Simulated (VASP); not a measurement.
Set up this calculation in VASP 6.6.1, as the native input.

| Property | Result |
| --- | --- |
| Task | single point |
| Functional | PBE |
| Potentials or basis | VASP PAW PBE potentials, release 64 (Ca_sv, S) |
| Cutoff | 400 eV |
| k mesh | 1 × 1 × 1, shifted |
| Occupations | gaussian, width 0.1 eV |
| Spin | no spin polarisation |
| Dipole correction | no |
| Further INCAR settings | ALGO = Normal; EDIFF = 1e-06; NBANDS = 15 |

The structure of CaS lies in POSCAR:

```
CaS
1.0
    0.0000000000      2.8523742917      2.8523742917
    2.8523742917      0.0000000000      2.8523742917
    2.8523742917      2.8523742917      0.0000000000
Ca S
1 1
Direct
    0.0002114028     -0.0006983656      0.0004806522
    0.4997357830      0.5008727305      0.4993992213
```

These files were run (other wordings do the same):

INCAR

```
PREC = Accurate ; ENCUT = 400
EDIFF = 1E-6 ; ISMEAR = 0
SIGMA = 0.1 ; LREAL = False
LASPH = True ; NELM = 120
ALGO = Normal ; ISIF = 2
LWAVE = False ; LCHARG = False
GGA = PE ; NBANDS = 15
GGA_COMPAT = False
```

KPOINTS

```
Automatic mesh
0
Gamma
  1 1 1
  0 0 0.5
```

Potentials or basis: VASP PAW PBE potentials, release 64 (Ca_sv, S).

The run is started by

```console
$ cat potpaw_PBE.64/Ca_sv/POTCAR potpaw_PBE.64/S/POTCAR > POTCAR
$ mpirun -np 1 vasp_std > vasp.out
```

It gave:

```
Pressure               : -9.7 GPa
Largest force          : 0.042 eV/Å
Band gap on the k mesh : 6.54 eV, direct
```

Caveat: the k points lie up to 1.91 Å⁻¹ apart.

It took 2.3 s on 1 thread of Intel(R) Xeon(R) 6975P-C (Granite Rapids), on a shared host, peak memory 0.14 GiB.
